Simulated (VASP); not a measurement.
A run of VASP 6.6.1 is set up as follows.

The input INCAR:

```
SYSTEM = C
ALGO = Normal
EDIFF = 1E-6
ENCUT = 600
GGA = PE
GGA_COMPAT = .False.
ISIF = 2
ISMEAR = 0
LASPH = .True.
LCHARG = .False.
LREAL = .False.
LWAVE = .False.
NBANDS = 11
NELM = 120
PREC = Accurate
SIGMA = 0.1
```

The input KPOINTS:

```
k-points
0
Gamma
  10 10 10
  0 0 0
```

POSCAR

```
C
1.0
   -1.1815568600      1.1815568600      2.0555181608
    1.1815568600     -1.1815568600      2.0555181608
    1.1815568600      1.1815568600     -2.0555181608
C
2
Direct
    0.8171315345      0.8171315345      0.0000000000
    0.1828684655      0.1828684655      0.0000000000
```

Potentials or basis: VASP PAW PBE potentials, release 64 (C).

Command:

```console
$ cat potpaw_PBE.64/C/POTCAR > POTCAR
$ mpirun -np 1 vasp_std > vasp.out
```

What does it give for the band gap on the k mesh?

Zero (bands 4 and 5 overlap by 7.00 eV).

Predict the pressure.

0.0 GPa.

Estimate the largest force.

0.033 eV/Å.

Forces on the atoms (eV/Å):
```
C    0.000  0.000 -0.033
C    0.000  0.000  0.033
```

Timing: the PBE single point behind this (2 atoms in its input) took 9.8 s on one MPI rank of Intel Xeon 8481C. The host was shared, so the time is rough.
